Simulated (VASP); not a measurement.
## AcC: single point with PBE

AcC:

```
CELL_PARAMETERS angstrom
0.00000 3.20555 3.20555
3.20555 0.00000 3.20555
3.20555 3.20555 0.00000
ATOMIC_POSITIONS crystal
Ac 0.00000 0.00000 0.00000
C 0.25000 0.25000 0.25000
```

```yaml
Program: VASP 6.6.1
Task: single point
Functional: PBE
Potentials_or_basis: VASP PAW PBE potentials, release 64 (Ac, C)
Cutoff: 600 eV
k_mesh: 6 × 6 × 6
Occupations: gaussian, width 0.1 eV
Spin: no spin polarisation
```

```json
{
  "Pressure": "-7.9 GPa",
  "Band gap on the k mesh": "zero (an odd number of electrons rules out a gap without spin polarisation)"
}
```

Levels at points of the mesh, in eV from the Fermi level:
```tsv
k point	band 4	band 5	band 6	band 7	band 8	band 9	band 10	band 11	band 12	band 13
(0.00, 0.00, 0.00)	-13.93	-8.34	-0.94	-0.94	-0.94	0.69	4.21	4.21	4.87	4.87
(0.50, 0.00, 0.00)	-14.01	-7.60	-0.69	-0.52	-0.52	2.66	3.95	4.12	4.12	5.46
(0.50, 0.50, 0.00)	-14.12	-7.33	-1.82	0.45	0.45	1.74	3.50	5.43	5.43	5.67
```

It took 12 s on 1 thread of Intel(R) Xeon(R) 6975P-C (Granite Rapids), on a shared host, peak memory 0.22 GiB.

Caveat: the cell stands under tension; spin-orbit coupling is left out, which moves the levels of the heavy elements; an odd number of electrons without spin polarisation forces a metal; a magnetic or distorted state may lie lower.
